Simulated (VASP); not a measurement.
# SiC in VASP: single point with PBE+D3(BJ)

Aim: the single point of SiC with PBE+D3(BJ).

All numbers are computed with VASP 6.6.1; they aren't measurements. Logs are shortened: lines on timing, memory, paths and dates and some standing lists are left out, and cuts for length are marked.

## (1) The cell of the first run

The cell holds a slab with vacuum, 2 atoms: a = 3.091 Å, b = 3.091 Å, c = 21.991 Å, α = 90.00°, β = 90.00°, γ = 120.00°.

## (2) Single point, PBE+D3(BJ)

INCAR

```
SYSTEM = SiC
PREC = Accurate
ENCUT = 520
EDIFF = 1E-6
ISMEAR = 0
SIGMA = 0.04
LREAL = .False.
LASPH = .True.
NELM = 120
ALGO = Normal
ISIF = 2
LWAVE = .False.
LCHARG = .False.
LDIPOL = .True.
IDIPOL = 3
DIPOL = 0.5 0.5 0.667
GGA = PE
IVDW = 12
NBANDS = 11
GGA_COMPAT = .False.
NELMDL = -8
```

KPOINTS

```
Automatic mesh
0
Gamma
  12 12 1
  0 0 0
```

POSCAR

```
SiC
1.0
    3.0912747273      0.0000000000      0.0000000000
   -1.5456373637      2.6771224439      0.0000000000
    0.0000000000      0.0000000000     21.9906306521
Si C
1 1
Direct
    0.0000000000      1.0000000000      0.6643959680
    0.6666666667      0.3333333333      0.6702491011
```

Potentials or basis: VASP PAW PBE potentials, release 64 (Si, C).

On the command line:

```console
> cat potpaw_PBE.64/Si/POTCAR potpaw_PBE.64/C/POTCAR > POTCAR
> mpirun -np 1 vasp_std > vasp.out
```

OUTCAR:

```text
SYSTEM = SiC
   PREC = Accurate
   ENCUT = 520
   EDIFF = 1E-6
   ISMEAR = 0
   LREAL = .False.
   LASPH = .True.
   NELM = 120
   ISIF = 2
   GGA = PE
   IVDW = 12
   NELMDL = -8
 IVDW          = 12

 ion  position               nearest neighbor table
   1  0.000  0.000  0.664-   2 1.79   2 1.79   2 1.79
   2  0.667  0.333  0.670-   1 1.79   1 1.79   1 1.79

  LATTYP: Found a hexagonal cell.
 ALAT       =     3.0912747273
 C/A-ratio  =     7.1137742815

  Lattice vectors:

 A1 = (   3.0912747273,   0.0000000000,   0.0000000000)
 A2 = (  -1.5456373637,   2.6771224439,   0.0000000000)
 A3 = (   0.0000000000,   0.0000000000,  21.9906306521)

Analysis of symmetry for initial positions (statically):
=====================================================================
 Subroutine PRICEL returns:
 Original cell was already a primitive cell.

 Routine SETGRP: Setting up the symmetry group for a
 hexagonal supercell.

 Subroutine GETGRP returns: Found  6 space group operations
 (whereof  6 operations were pure point group operations)
 out of a pool of 24 trial point group operations.

The static configuration has the point symmetry C_3v.

Analysis of symmetry for dynamics (positions and initial velocities):
=====================================================================
 Subroutine PRICEL returns:
 Original cell was already a primitive cell.

 Routine SETGRP: Setting up the symmetry group for a
 hexagonal supercell.

 Subroutine GETGRP returns: Found  6 space group operations
 (whereof  6 operations were pure point group operations)
 out of a pool of 24 trial point group operations.

The dynamic configuration has the point symmetry C_3v.

 Subroutine INISYM returns: Found  6 space group operations
 (whereof  6 operations are pure point group operations),
 and found     1 'primitive' translations

----------------------------------------------------------------------------------------

                                     Primitive cell

  volume of cell :     181.9883

  direct lattice vectors                    reciprocal lattice vectors
     3.091274727  0.000000000  0.000000000     0.323491145  0.186767699  0.000000000
    -1.545637364  2.677122444  0.000000000     0.000000000  0.373535399  0.000000000
     0.000000000  0.000000000 21.990630652     0.000000000  0.000000000  0.045473912

  length of vectors
     3.091274727  3.091274727 21.990630652     0.373535399  0.373535399  0.045473912

  position of ions in fractional coordinates (direct lattice)
     0.000000000  0.000000000  0.664395968
     0.666666667  0.333333333  0.670249101

  ion indices of the primitive-cell ions
   primitive index   ion index
                 1           1
                 2           2

----------------------------------------------------------------------------------------

 KPOINTS: Automatic mesh

Automatic generation of k-mesh.
 Grid dimensions read from file:
 generate k-points for:   12   12    1

 Generating k-lattice:

  Cartesian coordinates                     Fractional coordinates (reciprocal lattice)
     0.026957595  0.015563975  0.000000000     0.083333333  0.000000000  0.000000000
     0.000000000  0.031127950  0.000000000     0.000000000  0.083333333  0.000000000
     0.000000000  0.000000000  0.045473912     0.000000000  0.000000000  1.000000000

  Length of vectors
     0.031127950  0.031127950  0.045473912

  Shift w.r.t. Gamma in fractional coordinates (k-lattice)
     0.000000000  0.000000000  0.000000000

 Subroutine IBZKPT returns following result:
 ===========================================

 Found     19 irreducible k-points:

 Following reciprocal coordinates:
            Coordinates               Weight
  0.000000  0.000000  0.000000      1.000000
  0.083333  0.000000  0.000000      6.000000
  0.166667  0.000000  0.000000      6.000000
  0.250000  0.000000  0.000000      6.000000
  0.333333  0.000000  0.000000      6.000000
  0.416667 -0.000000  0.000000      6.000000
[... 11 lines left out ...]
  0.333333  0.250000  0.000000     12.000000
  0.333333  0.333333  0.000000      2.000000
   k-points           NKPTS =     19   k-points in BZ     NKDIM =     19   number of bands    NBANDS=     11
   number of dos      NEDOS =    301   number of ions     NIONS =      2
   total plane-waves  NPLWV =  96768
   dimension x,y,z NGX =    24 NGY =   24 NGZ =  168
   dimension x,y,z NGXF=    48 NGYF=   48 NGZF=  336
   ions per type =               1   1
   NGX,Y,Z   is equivalent  to a cutoff of  12.91, 12.91, 12.70 a.u.
   NGXF,Y,Z  is equivalent  to a cutoff of  25.81, 25.81, 25.40 a.u.
 SYSTEM =  SiC
   PREC   = accura    normal or accurate (medium, high low for compatibility)
   ISTART =      0    job   : 0-new  1-cont  2-samecut
   ICHARG =      2    charge: 1-file 2-atom 10-const
   ISPIN  =      1    spin polarized calculation?
   LNONCOLLINEAR =      F non collinear calculations
   LSORBIT =      F    spin-orbit coupling
   LASPH  =      T    aspherical Exc in radial PAW
   ENCUT  =  520.0 eV  38.22 Ry    6.18 a.u.   5.75  5.75 40.89*2*pi/ulx,y,z
   NELM   =    120;   NELMIN=  2; NELMDL= -8     # of ELM steps
   EDIFF  = 0.1E-05   stopping-criterion for ELM
   LREAL  =      F    real-space projection
   EDIFFG = 0.1E-04   stopping-criterion for IOM
   NSW    =      0    number of steps for IOM
   IBRION =     -1    ionic relax: 0-MD 1-quasi-New 2-CG
   NFREE  =      0    steps in history (QN), initial steepest desc. (CG)
   ISIF   =      2    stress and relaxation
   ISYM   =      2    0-nonsym 1-usesym 2-fastsym
   POTIM  = 0.5000    time-step for ionic-motion
   TEBEG  =    0.0;   TEEND  =   0.0 temperature during run
   PSTRESS=    0.0 pullay stress
   NELECT =       8.0000    total number of electrons
   NUPDOWN=      -1.0000    fix difference up-down
   EMIN   =  10.00;   EMAX   =-10.00  energy-range for DOS
   EFERMI =   0.00;   METHOD = LEGACY
   ISMEAR =     0;   SIGMA  =   0.04  broadening in eV -4-tet -1-fermi 0-gaus
   EFERMI_NEDOS =   21; number of points for ismear=-14 and -15
   IALGO  =     38    algorithm
   IMIX   =      4    mixing-type and parameters
     AMIX     =   0.40;   BMIX     =  1.00
     AMIX_MAG =   1.60;   BMIX_MAG =  1.00
  volume/ion in A,a.u.               =      90.99       614.06
  Fermi-wavevector in a.u.,A,eV,Ry     =   0.577773  1.091832  4.541914  0.333821
  Thomas-Fermi vector in A             =   1.620811
   LORBIT       =      0    0 simple, 1 ext, 2 COOP (PROOUT), +10 PAW based schemes
   GGA     = PE    functional components
   LHFCALC =     F    Hartree Fock is set to
   AEXX    =    0.0000 exact exchange contribution
   IVDW    =    12    specifies the selected vdW correction
   LEPSILON=     F    determine dielectric tensor
   LRPA    =     F    only Hartree local field effects (RPA)
 non-spin polarized calculation
 Gauss-broadening in eV      SIGMA  =   0.04
  energy-cutoff  :      520.00
  volume of cell :      181.99
 maximum number of plane-waves:      4920
 NGX is ok and might be reduce to    24
   NGX = 11   NGY = 11   NGZ = 81

 dipolmoment           0.000000      0.000000     -0.000000 electrons x Angstroem

 number of electron       8.0000000 magnetization

 dipolmoment           0.000000      0.000000      0.029257 electrons x Angstroem

 Free energy of the ion-electron system (eV)
  ---------------------------------------------------
  ext. energy  EPLUGINS =         0.00000000
  ---------------------------------------------------
  free energy    TOTEN  =       -14.00710410 eV

  energy without entropy =      -14.00710410  energy(sigma->0) =      -14.00710410

 E-fermi :  -3.3615     XC(G=0):  -1.9855

 val. band max:       -3.5362999001   @ k =   0.3333   0.3333   0.0000
 cond. band min:      -1.1139098861   @ k =   0.5000   0.0000   0.0000
 fundamental gap:      2.4223900140
 Fermi energy:        -3.3615182360

 k-point     1 :       0.0000    0.0000    0.0000
  band No.  band energies     occupation
      1     -17.2251      2.00000
      2      -7.3291      2.00000
      3      -4.8134      2.00000
      4      -4.8134      2.00000
      5      -0.6179      0.00000
      6       1.1671      0.00000
      7       1.5316      0.00000
      8       2.1303      0.00000
      9       2.4066      0.00000
     10       3.3652      0.00000
     11       3.9641      0.00000

 k-point     2 :       0.0833    0.0000    0.0000
  band No.  band energies     occupation
      1     -17.1106      2.00000
      2      -7.2093      2.00000
      3      -5.3183      2.00000
      4      -4.9497      2.00000
      5      -0.4368      0.00000
      6       1.3151      0.00000
      7       1.6706      0.00000
      8       2.2874      0.00000
      9       2.5432      0.00000
     10       3.4560      0.00000
     11       3.8438      0.00000

 k-point     3 :       0.1667    0.0000    0.0000
  band No.  band energies     occupation
      1     -16.7707      2.00000
      2      -6.8575      2.00000
      3      -6.5228      2.00000
      4      -5.2872      2.00000
      5      -0.0219      0.00000
      6       1.7175      0.00000
      7       2.0686      0.00000
      8       2.5001      0.00000
      9       2.8795      0.00000
     10       3.2103      0.00000
     11       3.9736      0.00000

 k-point     4 :       0.2500    0.0000    0.0000
  band No.  band energies     occupation
      1     -16.2196      2.00000
      2      -8.0110      2.00000
      3      -6.2734      2.00000
      4      -5.6861      2.00000
      5       0.3928      0.00000
      6       1.8750      0.00000
      7       2.3749      0.00000
      8       2.6853      0.00000
      9       3.0721      0.00000
     10       3.7925      0.00000
     11       3.9999      0.00000

 k-point     5 :       0.3333    0.0000    0.0000
  band No.  band energies     occupation
      1     -15.4934      2.00000
      2      -9.5033      2.00000
      3      -6.0338      2.00000
      4      -5.5131      2.00000
      5       0.3338      0.00000
      6       1.0142      0.00000
      7       2.6284      0.00000
      8       3.5786      0.00000
      9       3.9263      0.00000
     10       4.7725      0.00000
     11       4.8333      0.00000
[... 141 lines left out ...]
 k-point    16 :       0.4167    0.1667    0.0000
  band No.  band energies     occupation
      1     -14.0357      2.00000
      2     -11.1255      2.00000
      3      -7.7698      2.00000
      4      -3.9705      2.00000
      5      -1.0205      0.00000
      6       2.1007      0.00000
      7       4.4374      0.00000
      8       4.9759      0.00000
      9       5.9786      0.00000
     10       6.8159      0.00000
     11       7.0153      0.00000

 k-point    17 :       0.2500    0.2500    0.0000
  band No.  band energies     occupation
      1     -14.4909      2.00000
      2     -10.2006      2.00000
      3      -8.1597      2.00000
      4      -4.4459      2.00000
      5      -0.2665      0.00000
      6       2.9178      0.00000
      7       3.6314      0.00000
      8       4.6446      0.00000
      9       5.1270      0.00000
     10       5.6032      0.00000
     11       5.8907      0.00000

 k-point    18 :       0.3333    0.2500    0.0000
  band No.  band energies     occupation
      1     -13.9070      2.00000
      2     -10.7762      2.00000
      3      -8.6761      2.00000
      4      -3.8089      2.00000
      5      -0.9105      0.00000
      6       3.1945      0.00000
      7       3.7032      0.00000
      8       5.0522      0.00000
      9       6.2719      0.00000
     10       6.9158      0.00000
     11       6.9925      0.00000

 k-point    19 :       0.3333    0.3333    0.0000
  band No.  band energies     occupation
      1     -13.6758      2.00000
      2     -10.7669      2.00000
      3      -9.1644      2.00000
      4      -3.5363      2.00000
      5      -1.0841      0.00000
      6       3.1563      0.00000
      7       3.8751      0.00000
      8       5.5027      0.00000
      9       6.7438      0.00000
     10       7.8784      0.00000
     11       7.8996      0.00000

------------------------ aborting loop because EDIFF is reached ----------------------------------------

 vacuum level on the upper side and lower side of the slab       (xc-potential included)         0.301        -0.324

 Edisp (eV)   -0.24406

 E8    (eV) :    -0.0968

  FORCE on cell =-STRESS in cart. coord.  units (eV):
  Direction    XX          YY          ZZ          XY          YZ          ZX
  --------------------------------------------------------------------------------------
  -------------------------------------------------------------------------------------
  Total      -0.08250    -0.08250    -0.09885     0.00000     0.00000    -0.00000
  in kB      -0.72635    -0.72635    -0.87022     0.00000     0.00000    -0.00000
  external pressure =       -0.77 kB  Pullay stress =        0.00 kB

 VOLUME and BASIS-vectors are now :
 -----------------------------------------------------------------------------
  energy-cutoff  :      520.00
  volume of cell :      181.99
      direct lattice vectors                 reciprocal lattice vectors
     3.091274727  0.000000000  0.000000000     0.323491145  0.186767699  0.000000000
    -1.545637364  2.677122444  0.000000000     0.000000000  0.373535399  0.000000000
     0.000000000  0.000000000 21.990630652     0.000000000  0.000000000  0.045473912

 POSITION                                       TOTAL-FORCE (eV/Angst)
 -----------------------------------------------------------------------------------
      0.00000      0.00000     14.61049        -0.000000      0.000000      0.719707
      1.54564      0.89237     14.73920         0.000000     -0.000000     -0.719707
 -----------------------------------------------------------------------------------
    total drift:                                0.000000      0.000000      0.000080

  FREE ENERGIE OF THE ION-ELECTRON SYSTEM (eV)
  ---------------------------------------------------
  free  energy   TOTEN  =       -14.2511613975 eV

  energy  without entropy=      -14.2511613975  energy(sigma->0) =      -14.25116140

 vacuum level on the upper side and lower side of the slab         1.812         1.170
```

Run time: 2.2 min. Hardware: 1 thread of Intel Xeon 8259CL, shared host; peak memory 0.31 GiB.

What came out:

```
Free energy                : -14.2512 eV
Largest force              : 0.720 eV/Å
Band gap on the k mesh     : 2.42 eV (least direct gap 2.45 eV)
Dispersion energy per atom : -0.122 eV
```

Forces in eV/Å, atoms in the order of the input:
```
Si   0.000  0.000  0.720
C    0.000  0.000 -0.720
```
